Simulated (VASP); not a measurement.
# In16CO24 (a cell with a defect) in VASP: single point with PBE

Aim: the single point of In16CO24 (a cell with a defect) with PBE.

Everything below comes from runs of VASP 6.6.1. Logs are shortened: lines on timing, memory, paths and dates and some standing lists are left out, and cuts for length are marked.

## Step 1: The cell of the first run

The cell holds a defect, 41 atoms: a = 8.910 Å, b = 8.910 Å, c = 8.910 Å, α = 109.47°, β = 109.47°, γ = 109.47°.

## Step 2: Single point, PBE

Contents of INCAR:

```
SYSTEM = In16CO24
PREC     = Accurate       ! precision mode
ENCUT    = 1000           ! plane-wave cutoff, eV
EDIFF    = 1E-6           ! SCF threshold, eV
ISMEAR   = -1             ! smearing method
SIGMA    = 0.01           ! smearing width, eV
LREAL    = Auto         
LASPH    = .True.         ! aspherical terms in the spheres
NELM     = 120            ! most SCF steps
ALGO     = Normal         ! electronic algorithm
ISIF     = 2              ! what is computed and relaxed
LWAVE    = .False.        ! write WAVECAR
LCHARG   = .True.         ! write CHGCAR
GGA      = PE             ! functional
LELF     = .True.         ! ELF
LVHAR    = .True.       
NBANDS   = 204            ! bands
GGA_COMPAT= .False.
```

Contents of KPOINTS:

```
regular mesh
0
Gamma
  1 1 1
  0 0 0
```

Contents of POSCAR:

```
In16CO24
1.0
   -5.1442825100      5.1442825100      5.1442825100
    5.1442825100     -5.1442825100      5.1442825100
    5.1442825100      5.1442825100     -5.1442825100
In O C
16 24 1
Direct
    0.2819183233      0.5385465310      0.7512890267
    0.7217984224      0.4674533320      0.2547649740
    0.0103706396      0.5009978544      0.0044379367
    0.0050810779      0.0067239698      0.5080999138
    0.7550676878      0.2859127579      0.5433559480
    0.2289608896      0.7030354560      0.4543736654
    0.8090587933      0.0591439135      0.7780315316
    0.2175776695      0.9590697032      0.2517714565
    0.5374151778      0.7478405380      0.2770225969
    0.7690860664      0.8028266317      0.0615872086
    0.5109894324      0.0021537503      0.0231566792
    0.4619254474      0.4414535935      0.4473545136
    0.2565664886      0.2106126555      0.9635311611
    0.4634270173      0.2095465204      0.7180488227
    0.9742655055      0.2561458274      0.2365549516
    0.0051171373      0.7468361220      0.7889976867
    0.5007267768      0.7172643596      0.5069473721
    0.7569898217      0.5384651785      0.5345924324
    0.5146829504      0.2274068342      0.9732489400
    0.7804543184      0.7316705474      0.2763927714
    0.2283789815      0.4471993899      0.4723519743
    0.2664965420     -0.0090457707      0.0391503576
    0.4569921064      0.4590196000      0.2146029107
    0.9441133901      0.7157529729      0.9964780297
    0.7415329529      0.2388324315      0.2926358529
    0.9613994742      0.5003404255      0.2316764287
    0.2271518910      0.9493082836      0.5080616189
    0.0600752388      0.2783300678      0.0196821422
    0.0427392935      0.5093766711      0.7659971031
    0.7535713664      1.0188806680      1.0141694182
    0.2768954654      0.7351762841      0.2293493792
    1.0036129412      0.9602117478      0.7319321971
    0.7386461557      0.2725902975      0.7819626920
    0.3591407541      0.7976770312      0.7372059160
    0.2575456339      0.2859392922      0.7427405071
    0.4941961284      0.7447253320      0.0284700538
    0.0309957705      0.0520086133      0.2925449753
    0.7617951565      0.0318476872      0.4999089756
    0.6014912661      0.6784234717      0.7446698335
    0.4642438465      0.2181187557      0.4722781059
    0.5984924028      0.7935086170      0.6880886680
```

Potentials or basis: VASP PAW PBE potentials, release 64 (In_d, O_h, C_h).

The run is started by

```sh
$ cat potpaw_PBE.64/In_d/POTCAR potpaw_PBE.64/O_h/POTCAR potpaw_PBE.64/C_h/POTCAR > POTCAR
$ mpirun -np 1 vasp_gam > vasp.out
```

OUTCAR:

```text
SYSTEM = In16CO24
   PREC = Accurate
   ENCUT = 1000
   EDIFF = 1E-6
   ISMEAR = -1
   LREAL = Auto
   LASPH = .True.
   NELM = 120
   ISIF = 2
   GGA = PE

 ion  position               nearest neighbor table
   1  0.282  0.539  0.751-  29 2.11  36 2.14  35 2.16  21 2.16  34 2.24  39 2.73  11 3.39   6 3.40
                            16 3.58  10 3.59  12 3.59  14 3.77  15 3.77   3 3.83   9 3.85   5 3.86
   2  0.722  0.467  0.255-  26 2.15  20 2.16  25 2.23  19 2.23  23 2.24  18 2.24  12 3.30  15 3.39
                            11 3.39   9 3.41  13 3.42   5 3.45   6 3.72  16 3.89  10 3.89  14 3.91
   3  0.010  0.501  0.004-  31 2.18  33 2.18  24 2.20  28 2.21  26 2.21  29 2.26   7 3.22   6 3.28
                             8 3.35  16 3.36   5 3.37  15 3.48   1 3.83   9 3.84  13 3.92   2 3.93
   4  0.005  0.007  0.508-  37 2.16  32 2.17  27 2.20  20 2.21  38 2.23  35 2.30  10 3.26  13 3.33
                            14 3.34   9 3.41   7 3.41   8 3.43  15 3.80   5 3.86   6 3.86   1 3.88
   5  0.755  0.286  0.543-  25 2.08  38 2.19  33 2.22  29 2.25  40 2.26  18 2.27  12 3.34  16 3.36
                             3 3.37   7 3.39  14 3.44   2 3.45  11 3.80  15 3.84   4 3.86   1 3.86
   6  0.229  0.703  0.454-  27 2.09  34 2.10  26 2.11  17 2.26  31 2.27  21 2.34  15 3.26   3 3.28
                             8 3.35   1 3.40   9 3.58  12 3.60  14 3.69   2 3.72   4 3.86
   7  0.809  0.059  0.778-  28 2.13  41 2.13  33 2.19  32 2.28  38 2.28  30 2.42   3 3.22  13 3.31
                            15 3.38   5 3.39   4 3.41   9 3.68  14 3.70  16 3.76  10 3.95  11 3.97
   8  0.218  0.959  0.252-  22 2.16  37 2.17  40 2.18  31 2.19  27 2.29  24 2.30  10 3.31   3 3.35
                             6 3.35  16 3.37  14 3.40   4 3.43  12 3.53  11 3.81   9 3.89   5 3.94
   9  0.537  0.748  0.277-  36 2.11  31 2.17  20 2.22  38 2.23  23 2.24  17 2.27  10 3.28   2 3.41
                             4 3.41  12 3.53   6 3.58   7 3.68  11 3.70   3 3.84   1 3.85   8 3.89
  10  0.769  0.803  0.062-  24 2.12  30 2.14  20 2.19  37 2.22  36 2.22  39 2.33   4 3.26   9 3.28
                             8 3.31  15 3.33  11 3.34   1 3.59  16 3.72   2 3.89   7 3.95   3 3.97
  11  0.511  0.002  0.023-  34 2.15  30 2.15  19 2.19  22 2.20  25 2.21  36 2.27  10 3.34  15 3.38
                             2 3.39   1 3.39  13 3.40  16 3.68   9 3.70  14 3.75   5 3.80   8 3.81
  12  0.462  0.441  0.447-  40 2.08  23 2.12  21 2.18  17 2.21  18 2.22  39 2.31  41 2.67   2 3.30
                             5 3.34   9 3.53  13 3.53   8 3.53  15 3.58   1 3.59   6 3.60  14 3.66
  13  0.257  0.211  0.964-  23 2.12  28 2.18  32 2.19  19 2.22  35 2.28  22 2.29  14 3.30   7 3.31
                             4 3.33  11 3.40   2 3.42  16 3.43  12 3.53   3 3.92   9 3.93   8 3.96
  14  0.463  0.210  0.718-  19 2.10  27 2.13  33 2.14  35 2.21  40 2.22  13 3.30   4 3.34   8 3.40
                             5 3.44  12 3.66   6 3.69   7 3.70  11 3.75   1 3.77   2 3.91   3 3.98
  15  0.974  0.256  0.237-  30 2.03  21 2.08  37 2.21  26 2.23  25 2.26  28 2.34   6 3.26  10 3.33
[... 5 lines left out ...]
  19  0.515  0.227  0.973-  14 2.10  11 2.19  13 2.22   2 2.23
  20  0.780  0.732  0.276-   2 2.16  10 2.19   4 2.21   9 2.22
  21  0.228  0.447  0.472-  15 2.08   1 2.16  12 2.18   6 2.34
  22  0.266  0.991  0.039-   8 2.16  11 2.20  16 2.25  13 2.29
[... 9 lines left out ...]
  32  0.004  0.960  0.732-  16 2.13   4 2.17  13 2.19   7 2.28
  33  0.739  0.273  0.782-  14 2.14   3 2.18   7 2.19   5 2.22
  34  0.359  0.798  0.737-   6 2.10  11 2.15   1 2.24
  35  0.258  0.286  0.743-   1 2.16  14 2.21  13 2.28   4 2.30
  36  0.494  0.745  0.028-   9 2.11   1 2.14  10 2.22  11 2.27
[... 220 lines left out ...]
   GGA     = PE    functional components
   LHFCALC =     F    Hartree Fock is set to
   AEXX    =    0.0000 exact exchange contribution
   IVDW    =     0    specifies the selected vdW correction
   LEPSILON=     F    determine dielectric tensor
   LRPA    =     F    only Hartree local field effects (RPA)
 non-spin polarized calculation
  energy-cutoff  :     1000.00
  volume of cell :      544.55
 maximum number of plane-waves:     19508
 NGX is ok and might be reduce to    90
   NGX = 45   NGY = 45   NGZ = 45

 number of electron     356.0000008 magnetization

 Free energy of the ion-electron system (eV)
  ---------------------------------------------------
  ext. energy  EPLUGINS =         0.00000000
  ---------------------------------------------------
  free energy    TOTEN  =      -227.99518927 eV

  energy without entropy =     -227.99518927  energy(sigma->0) =     -227.99518927

 E-fermi :   7.3089     XC(G=0): -10.8624

 val. band max:        7.0406934551   @ k =   0.0000   0.0000   0.0000
 cond. band min:       9.2035732143   @ k =   0.0000   0.0000   0.0000
 fundamental gap:      2.1628797592
 Fermi energy:         7.3088616856

 k-point     1 :       0.0000    0.0000    0.0000
  band No.  band energies     occupation
      1     -16.2478      2.00000
      2     -13.7695      2.00000
      3     -12.1106      2.00000
      4     -11.8081      2.00000
      5     -11.6816      2.00000
      6     -11.6330      2.00000
[... 182 lines left out ...]
    189      10.9019      0.00000
    190      10.9929      0.00000
 [bands above 190 left out]

------------------------ aborting loop because EDIFF is reached ----------------------------------------

  FORCE on cell =-STRESS in cart. coord.  units (eV):
  Direction    XX          YY          ZZ          XY          YZ          ZX
  --------------------------------------------------------------------------------------
  -------------------------------------------------------------------------------------
  Total       32.8323089     29.9906294     22.9499684      5.3669038      3.4948741      4.4198683
  in kB       96.6001016     88.2392359     67.5240138     15.7906486     10.2827126     13.0042554
  external PRESSURE =      84.1211171 kB  Pullay stress =       0.0000000 kB

 VOLUME and BASIS-vectors are now :
 -----------------------------------------------------------------------------
  energy-cutoff  :     1000.00
  volume of cell :      544.55
      direct lattice vectors                 reciprocal lattice vectors
    -5.144282510  5.144282510  5.144282510     0.000000000  0.097195284  0.097195284
     5.144282510 -5.144282510  5.144282510     0.097195284  0.000000000  0.097195284
     5.144282510  5.144282510 -5.144282510     0.097195284  0.097195284  0.000000000

 POSITION                                       TOTAL-FORCE (eV/Angst)
 -----------------------------------------------------------------------------------
      5.18501      2.54467      0.35586         0.089508     -0.101656      0.079071
      0.00216      2.61901      4.80726         0.033713     -0.004356     -0.011282
      2.54676     -2.50109      2.60779         0.057348      0.039908      0.022902
      2.62226      2.60536     -2.55308         0.033705     -0.008656      0.019232
      0.38171      5.20864      2.55992        -0.006702      0.038533     -0.004869
      4.77620     -0.10135      2.45703         0.204292      0.008077     -0.172160
[... 33 lines left out ...]
      1.16340      3.69567      1.08073        -0.098536      0.103419     -0.055351
      4.54294      2.53650      3.62112        -0.877987     -0.133616      0.375710
 -----------------------------------------------------------------------------------
    total drift:                                0.002031     -0.009128     -0.014136

  FREE ENERGIE OF THE ION-ELECTRON SYSTEM (eV)
  ---------------------------------------------------
  free  energy   TOTEN  =      -227.9951892674 eV

  energy  without entropy=     -227.9951892674  energy(sigma->0) =     -227.99518927
```

Run time: 32 min. Hardware: 1 thread of AMD EPYC 7R43 (Zen 3), shared host; peak memory 1.6 GiB.

Results:

* Free energy: -227.9952 eV
* Pressure: 8.4 GPa
* Largest force: 0.964 eV/Å
* Band gap on the k mesh: 2.16 eV

Forces on the atoms (eV/Å):
```
In   0.090 -0.102  0.079
In   0.034 -0.004 -0.011
In   0.057  0.040  0.023
In   0.034 -0.009  0.019
In  -0.007  0.039 -0.005
In   0.204  0.008 -0.172
In   0.233  0.151  0.014
In  -0.020  0.009 -0.053
In   0.046  0.025  0.059
In   0.024 -0.083  0.079
In  -0.149 -0.119  0.054
In  -0.253 -0.013 -0.214
In  -0.004  0.000  0.052
In   0.055 -0.017  0.027
In   0.061  0.009 -0.039
In  -0.049  0.035  0.094
O    0.122  0.264 -0.147
O    0.004 -0.004 -0.018
O    0.082 -0.022  0.049
O   -0.007  0.013  0.025
O   -0.141  0.038  0.022
O    0.067  0.043  0.024
O    0.133 -0.049  0.053
O    0.007  0.014  0.025
O   -0.029 -0.037 -0.070
O    0.032 -0.008 -0.019
O    0.035 -0.083  0.078
O    0.085  0.084  0.125
O    0.023  0.022 -0.075
O   -0.079 -0.135  0.236
O    0.054  0.228 -0.077
O    0.023  0.022  0.016
O    0.066  0.021 -0.003
O    0.267 -0.372 -0.749
O    0.070 -0.057  0.056
O   -0.039  0.063  0.078
O    0.022 -0.008  0.004
O    0.052  0.049 -0.087
O   -0.227 -0.024  0.129
O   -0.099  0.103 -0.055
C   -0.878 -0.134  0.376
```

Levels at points of the mesh, in eV from the valence-band top:
```tsv
k point	band 175	band 176	band 177	band 178	band 179	band 180	band 181	band 182
(0.00, 0.00, 0.00)	-1.50	-1.36	-1.21	0.00	2.16	2.87	3.02	3.17
```

Caveat: the k points lie up to 0.86 Å⁻¹ apart; spin-orbit coupling is left out, which moves the levels of the heavy elements.
